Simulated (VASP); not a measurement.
**GaSb: single point with PBE**

The system is GaSb.

```
Ga Sb
1.0
    -2.85795    2.85795    1.50205
     2.85795   -2.85795    1.50205
     2.85795    2.85795   -1.50205
Ga Sb
1 1
Direct
  0.25000 0.75000 0.50000
  0.00000 0.00000 0.00000
```

| Property | Result |
| --- | --- |
| Program | VASP 6.6.1 |
| Task | single point |
| Functional | PBE |
| Potentials or basis | VASP PAW PBE potentials, release 64 (Ga_d, Sb) |
| Cutoff | 520 eV |
| k mesh | 16 × 16 × 16 |
| Occupations | gaussian, width 0.15 eV |
| Spin | no spin polarisation |
| Dipole correction | no |
| Further INCAR settings | ALGO = Normal; EDIFF = 1e-06; NBANDS = 16 |

The pressure is -0.5 GPa and the band gap on the k mesh is zero (bands 9 and 10 overlap by 4.15 eV).

Stress tensor (GPa, compression positive):
```
-2.08  0.00  0.00
 0.00 -2.08  0.00
 0.00  0.00  2.62
```

Levels at points of the mesh, in eV from the Fermi level:
```tsv
k point	band 6	band 7	band 8	band 9	band 10	band 11	band 12	band 13
(0.00, 0.00, 0.00)	-11.89	-3.88	-2.18	-2.18	3.14	6.31	6.34	6.34
(0.50, 0.00, 0.00)	-7.74	-5.32	-2.59	-1.25	-1.03	2.57	3.06	4.85
(0.50, 0.50, 0.00)	-10.68	-8.00	-0.49	1.28	1.48	1.65	5.82	7.98
(0.50, 0.50, 0.50)	-9.78	-6.21	-4.93	-4.93	5.06	6.62	9.09	9.09
```

Run time: 84 s on 1 thread of Intel(R) Xeon(R) Platinum 8488C (Sapphire Rapids) (shared host), peak memory 0.4 GiB.

Caveat: spin-orbit coupling is left out, which moves the levels of the heavy elements.
